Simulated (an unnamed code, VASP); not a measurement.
**One calculation of In2Bi, two programs**

```xyz
3
Lattice="5.3759 0.0000 0.0000 -2.6879 4.6556 0.0000 0.0000 0.0000 3.2333" Properties=species:S:1:pos:R:3 pbc="T T T"
In    2.6879    1.5519    1.6166
In    0.0000    3.1037    1.6166
Bi    0.0000    0.0000    0.0000
```

Alike in both runs: functional LDA; k mesh 9 × 9 × 12; occupations gaussian, width 0.1 eV; no spin polarisation.

The unnamed code relaxed the structure, and its values are those at the end. VASP's run is a single point on that final structure, the one shown.

|  | VASP | unnamed code |
| --- | --- | --- |
| version | VASP 6.6.1 | unnamed code |
| potentials or method | VASP PAW LDA potentials, release 64 (In_d, Bi_d) | scalar-relativistic, plane waves, PAW |
| plane-wave cutoff (eV) | 520 | 420 |
| valence electrons in the cell | 41 | 41 |

|  | VASP | unnamed code | unnamed code less VASP |
| --- | --- | --- | --- |
| gap on the k mesh at the Fermi level (eV) | none | none | - |
| pressure (GPa) | -0.1 | 0.0 | +0.05 |

LDA's correlation is that of Perdew and Zunger in VASP and of Perdew and Wang (1992) in the unnamed code. A gap of «none» marks a metal or a gap that the smearing closes.

Neither program's run includes spin-orbit coupling.
